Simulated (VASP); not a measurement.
A run of VASP 6.6.1:

POSCAR

```
InSb
1.0
   -0.0264861241      3.2847136135      3.3111997376
    3.2847136135     -0.0264861241      3.3111997376
    3.2582274894      3.2582274894      0.0000000000
In Sb
1 1
Direct
   -0.0012502684     -0.0012502684      0.0012502684
    0.2512502684      0.2512502684      0.2487497316
```

The input INCAR.step1:

```
PREC = Accurate ; ENCUT = 550
ISMEAR = 0 ; SIGMA = 0.01
LREAL = False ; LASPH = True
NELM = 120 ; NBANDS = 16
GGA = PE ; ALGO = Normal
EDIFF = 1E-5 ; LWAVE = True
LCHARG = False ; GGA_COMPAT = False
```

The input INCAR.step2:

```
PREC = Accurate ; ENCUT = 550
EDIFF = 1E-6 ; ISMEAR = 0
SIGMA = 0.01 ; LREAL = False
LASPH = True ; NELM = 120
ALGO = Normal ; ISIF = 2
LWAVE = False ; LCHARG = True
METAGGA = R2SCAN ; LMIXTAU = True
LELF = True ; LVHAR = True
NBANDS = 16 ; ISTART = 1
GGA_COMPAT = False
```

KPOINTS

```
Automatic mesh
0
Gamma
  10 10 10
```

Potentials or basis: VASP PAW PBE potentials, release 64 (In_d, Sb).

Run with:

```sh
$ cat potpaw_PBE.64/In_d/POTCAR potpaw_PBE.64/Sb/POTCAR > POTCAR
$ cp INCAR.step1 INCAR
$ mpirun -np 1 vasp_std > vasp.out
$ cp INCAR.step2 INCAR
$ mpirun -np 1 vasp_std > vasp.out
```

Hardware: 1 thread of Oxide Virtual Turin-like Processor, on a shared host.

Q: Estimate the wall time of this run.

A: Wall time 9.4 min on 1 thread of Oxide Virtual Turin-like Processor, with other jobs on the host, peak memory 0.35 GiB. Counts: k points 171.
